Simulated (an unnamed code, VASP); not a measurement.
**Two plane-wave programs on Zn2InGaO5**

Contents of POSCAR:

```
Zn2InGaO5
1.0
    3.3461120018      0.0000000000      0.0000000000
   -1.6730560009      2.8978179974      0.0000000000
    0.0000000000      0.0000000000     22.7454690000
Zn In Ga O
4 2 2 10
Direct
    0.3333333333      0.6666666667      0.6354330000
    0.3333333333      0.6666666667      0.8645670000
    0.6666666667      0.3333333333      0.1354330000
    0.6666666667      0.3333333333      0.3645670000
    0.0000000000      0.0000000000      0.5000000000
    0.0000000000      0.0000000000      0.0000000000
    0.0000000000      0.0000000000      0.7500000000
    0.0000000000      0.0000000000      0.2500000000
    0.3333333333      0.6666666667      0.5481360000
    0.0000000000      0.0000000000      0.6622030000
    0.3333333333      0.6666666667      0.7500000000
    0.0000000000      0.0000000000      0.8377970000
    0.3333333333      0.6666666667      0.9518640000
    0.6666666667      0.3333333333      0.0481360000
    0.0000000000      0.0000000000      0.1622030000
    0.6666666667      0.3333333333      0.2500000000
    0.0000000000      0.0000000000      0.3377970000
    0.6666666667      0.3333333333      0.4518640000
```

File INCAR.step1:

```
PREC     = Accurate       # precision mode
ENCUT    = 520            # plane-wave cutoff, eV
ISMEAR   = -1             # smearing method
SIGMA    = 0.02           # smearing width, eV
LREAL    = Auto         
LASPH    = T              # aspherical terms in the spheres
NELM     = 80             # most SCF steps
NBANDS   = 95             # bands
GGA      = PE             # functional
ALGO     = Normal         # electronic algorithm
EDIFF    = 1E-4           # SCF threshold, eV
LWAVE    = T              # write WAVECAR
LCHARG   = F              # write CHGCAR
```

Contents of INCAR.step2:

```
PREC     = Accurate       # precision mode
ENCUT    = 520            # plane-wave cutoff, eV
EDIFF    = 1E-8           # SCF threshold, eV
ISMEAR   = -1             # smearing method
SIGMA    = 0.02           # smearing width, eV
LREAL    = Auto         
LASPH    = T              # aspherical terms in the spheres
NELM     = 80             # most SCF steps
ALGO     = Normal         # electronic algorithm
ISIF     = 2              # what is computed and relaxed
LWAVE    = F              # write WAVECAR
LCHARG   = F              # write CHGCAR
METAGGA  = R2SCAN         # meta-GGA
LMIXTAU  = T            
LEFG     = T            
NBANDS   = 95             # bands
ISTART   = 1
```

The input KPOINTS:

```
regular mesh
0
Gamma
  7 7 1
```

Input for the unnamed code:

```yaml
crystal:
  lattice:
    - [3.3461120018, 0.0, 0.0]
    - [-1.6730560009, 2.8978179974, 0.0]
    - [0.0, 0.0, 22.745469]
  atoms:
    - { symbol: Zn, position: [0.3333333333, 0.6666666667, 0.635433] }
    - { symbol: Zn, position: [0.3333333333, 0.6666666667, 0.864567] }
    - { symbol: Zn, position: [0.6666666667, 0.3333333333, 0.135433] }
    - { symbol: Zn, position: [0.6666666667, 0.3333333333, 0.364567] }
    - { symbol: In, position: [0.0, 0.0, 0.5] }
    - { symbol: In, position: [0.0, 0.0, 0.0] }
    - { symbol: Ga, position: [0.0, 0.0, 0.75] }
    - { symbol: Ga, position: [0.0, 0.0, 0.25] }
    - { symbol: O, position: [0.3333333333, 0.6666666667, 0.548136] }
    - { symbol: O, position: [0.0, 0.0, 0.662203] }
    - { symbol: O, position: [0.3333333333, 0.6666666667, 0.75] }
    - { symbol: O, position: [0.0, 0.0, 0.837797] }
    - { symbol: O, position: [0.3333333333, 0.6666666667, 0.951864] }
    - { symbol: O, position: [0.6666666667, 0.3333333333, 0.048136] }
    - { symbol: O, position: [0.0, 0.0, 0.162203] }
    - { symbol: O, position: [0.6666666667, 0.3333333333, 0.25] }
    - { symbol: O, position: [0.0, 0.0, 0.337797] }
    - { symbol: O, position: [0.6666666667, 0.3333333333, 0.451864] }
kpoints:
  mp_grid: { grid: [7, 7, 1] }
scf:
  occupations: { method: fermi_dirac, width: 0.02 }
hamiltonian:
  xc: r2scan
  pseudopotentials: { kind: paw }
output:
  forces: true
  stress: true
  populations: true
  efg:
    quadrupole_moments_barn: { Zn: 0.122, In: 0.772, Ga: 0.107, O: -0.02558 }
    contact_densities: true
  write_density: true
  write_potential: true
  elf: true
  volumetric_format: npy
```

Alike in both runs: task electric field gradients; functional r2SCAN; k mesh 7 × 7 × 1; occupations fermi-dirac, width 0.02 eV; no spin polarisation.

```csv
,VASP,unnamed code
version,VASP 6.6.1,unnamed code
potentials or method,"VASP PAW PBE potentials, release 64 (Zn, In_d, Ga_d, O)","plane-wave PAW, scalar-relativistic"
plane-wave cutoff (eV),520,500
valence electrons in the cell,160,160
```

VASP gave:

| Item | Value |
| --- | --- |
| gap on the k mesh at the Fermi level (eV) | 1.62 |
| pressure (GPa) | -6.0 |
| traceless stress, the component that is largest in VASP (GPa) | -0.31 |
| rms of the force components (eV/Å) | 0.041 |
| size of Vzz on the site where it differs most (V/Å²) | 38.3 |

Question: Estimate the unnamed code's values.

Answer: gap on the k mesh at the Fermi level (eV): 1.63; pressure (GPa): -7.1; traceless stress, the component that is largest in VASP (GPa): -0.28; rms of the force components (eV/Å): 0.050; size of Vzz on the site where it differs most (V/Å²): 47.5.

VASP's potentials were made for PBE, not for r2SCAN. Atom by atom the forces differ by 0.012 eV/Å (rms over components).

Cost of the runs:

- unnamed code: 36 s of wall time on 1 thread of an Arm Neoverse V2, started by `dft run input.yaml --threads 1 --pin off --max-ram 2560MiB --backend cpu --events-out ev --progress --plain --runs-dir out`.

Each time is that of a single run on a shared host, so it is rough. A time includes anything else that the run computed. The unnamed code was a development build.
